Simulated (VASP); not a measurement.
Input of a VASP 6.6.1 run:

INCAR

```
PREC     = Accurate       # precision mode
ENCUT    = 500            # plane-wave cutoff, eV
EDIFF    = 1E-7           # SCF threshold, eV
ISMEAR   = 0              # smearing method
SIGMA    = 0.1            # smearing width, eV
LREAL    = F              # projectors in reciprocal space
LASPH    = T              # aspherical terms in the spheres
NELM     = 120            # most SCF steps
ALGO     = Normal         # electronic algorithm
ISIF     = 3              # what is computed and relaxed
LWAVE    = F              # write WAVECAR
LCHARG   = F              # write CHGCAR
GGA      = PE             # functional
IBRION   = 2              # ionic algorithm
NSW      = 90             # ionic steps
EDIFFG   = -0.04          # ionic threshold
GGA_COMPAT= F            
NELMIN   = 4
```

Contents of KPOINTS:

```
Automatic mesh
0
Gamma
  4 4 4
```

File POSCAR:

```
TlZn6
1.0
    4.8371991900      0.0000000000      0.0000000000
    0.0000000000      4.8371991900      0.0000000000
    0.0000000000      0.0000000000      4.8371991900
Zn Tl
6 1
Direct
    0.2070000000      0.5000000000      0.5000000000
    0.5000000000      0.2070000000      0.5000000000
    0.7930000000      0.5000000000      0.5000000000
    0.5000000000      0.7930000000      0.5000000000
    0.5000000000      0.5000000000      0.2070000000
    0.5000000000      0.5000000000      0.7930000000
    0.0000000000      0.0000000000      0.0000000000
```

Potentials or basis: VASP PAW PBE potentials, release 64 (Zn, Tl_d).

Launch:

```bash
$ cat potpaw_PBE.64/Zn/POTCAR potpaw_PBE.64/Tl_d/POTCAR > POTCAR
$ mpirun -np 1 vasp_std > vasp.out
```

Task: What does it give for the relaxed volume?

Result: 32.07 Å³/atom.

Task: Predict the space group after relaxing (to 0.05 Å).

Result: Pm-3m (No. 221).

Task: Estimate the relaxed cell.

Result: a = 6.078 Å, b = 6.078 Å, c = 6.078 Å, α = 90.00°, β = 90.00°, γ = 90.00°.

Final structure:
```xyz
7
Lattice="6.0778 0.0000 0.0000 0.0000 6.0778 0.0000 0.0000 0.0000 6.0778" Properties=species:S:1:pos:R:3 pbc="T T T"
Zn    1.1783    3.0389    3.0389
Zn    3.0389    1.1783    3.0389
Zn    4.8995    3.0389    3.0389
Zn    3.0389    4.8995    3.0389
Zn    3.0389    3.0389    1.1783
Zn    3.0389    3.0389    4.8995
Tl    0.0000    0.0000    0.0000
```

Caveat: the volume moved by over 15 % at a fixed basis, so the end points are rough.

Cost: the PBE cell relaxation behind this (7 atoms in its input) took 8.2 min (wall time) on one MPI rank of Intel Xeon Platinum 8559C (Emerald Rapids). The host was shared with other jobs.
